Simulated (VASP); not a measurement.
Wanted: the native input for a VASP 6.6.1 run.

```yaml
Task: single point
Functional: LDA
Potentials_or_basis: VASP PAW LDA potentials, release 64 (O, H)
Cutoff: 520 eV
k_mesh: 1 × 1 × 1
Occupations: gaussian, width 0.01 eV
Spin: no spin polarisation
Dipole_correction: no
Further_INCAR_settings: ALGO = Normal; EDIFF = 1e-06; NBANDS = 11; NELMDL = -8
```

The structure of OH2 lies in POSCAR:

```
H2O
1.0
   12.0000000000      0.0000000000      0.0000000000
    0.0000000000     12.5000000000      0.0000000000
    0.0000000000      0.0000000000     13.0000000000
O H
1 2
Direct
    0.5000000000      0.5000000000      0.5229517360
    0.5000000000      0.5611373503      0.4770566512
    0.5000000000      0.4388626497      0.4770566512
```

One way to write it, as run:

INCAR

```
SYSTEM = H2O
PREC     = Accurate       ! precision mode
ENCUT    = 520            ! plane-wave cutoff, eV
EDIFF    = 1E-6           ! SCF threshold, eV
ISMEAR   = 0              ! smearing method
SIGMA    = 0.01           ! smearing width, eV
LREAL    = .FALSE.        ! projectors in reciprocal space
LASPH    = .TRUE.         ! aspherical terms in the spheres
NELM     = 120            ! most SCF steps
ALGO     = Normal         ! electronic algorithm
ISIF     = 2              ! what is computed and relaxed
LWAVE    = .FALSE.        ! write WAVECAR
LCHARG   = .FALSE.        ! write CHGCAR
NBANDS   = 11             ! bands
GGA_COMPAT= .FALSE.      
NELMDL   = -8
```

KPOINTS

```
regular mesh
0
G
  1 1 1
  0 0 0
```

Potentials or basis: VASP PAW LDA potentials, release 64 (O, H).

Run with:

```console
$ cat potpaw_LDA.64/O/POTCAR potpaw_LDA.64/H/POTCAR > POTCAR
$ mpirun -np 1 vasp_gam > vasp.out
```

Results of the run:

```yaml
Largest_force: 0.273 eV/Å
Gap_between_the_frontier_levels: 6.37 eV
```

Wall time 74 s on 1 thread of Intel(R) Xeon(R) 6975P-C (Granite Rapids), with other jobs on the host, peak memory 0.87 GiB.
